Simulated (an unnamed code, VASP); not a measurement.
## One calculation of K2In2Ag3, two programs

```
K In Ag
1.0
     6.86199    0.00000    0.00000
    -3.43099    5.94266    0.00000
     0.00000    0.00000    6.27202
K In Ag
2 2 3
Direct
  0.33333 0.66667 0.50000
  0.00000 0.00000 0.00000
  0.66667 0.33333 0.25896
  0.66667 0.33333 0.74104
  0.46842 0.53158 0.00000
  0.46842 0.93683 0.00000
  0.06317 0.53158 0.00000
```

Alike in both runs: task single point; functional r2SCAN; k mesh 6 × 6 × 6; occupations gaussian, width 0.1 eV; no spin polarisation.

|  | VASP | unnamed code |
| --- | --- | --- |
| version | VASP 6.6.1 | unnamed code |
| potentials or method | VASP PAW PBE potentials, release 64 (K_sv, In_d, Ag) | scalar-relativistic, plane waves, PAW |
| plane-wave cutoff (eV) | 520 | 500 |
| valence electrons in the cell | 77 | 101 |

The unnamed code gave:

* gap on the k mesh at the Fermi level (eV): none
* pressure (GPa): -1.1
* traceless stress, the component that is largest in VASP (GPa): 0.08
* rms of the force components (eV/Å): 0.043

Task: Estimate VASP's values.

Result: gap on the k mesh at the Fermi level (eV): none; pressure (GPa): -1.1; traceless stress, the component that is largest in VASP (GPa): 0.07; rms of the force components (eV/Å): 0.041.

VASP's potentials were made for PBE, not for r2SCAN. Atom by atom the forces differ by 0.002 eV/Å (rms over components). A gap of «none» marks a metal or a gap that the smearing closes. VASP's potentials hold 77 valence electrons a cell and the unnamed code's 101, so a difference there can come from the potentials and not from the codes.

Run times:

|  | VASP | unnamed code |
| --- | --- | --- |
| wall time | not given | 85 s |
| run on | 1 core | 1 thread |
| processor | Intel Xeon 8259CL | Arm Neoverse V1 |
| launch command | `mpirun -np 1 vasp_std > vasp.out` | `dft run input.yaml --threads 1 --pin off --max-ram 2560MiB --backend cpu --events-out ev --progress --plain --runs-dir out` |

Each run was timed once on a host shared with other jobs, which can slow it. A run may also have computed things that aren't shown. The unnamed code was a development build. These times show the scale of the cost.
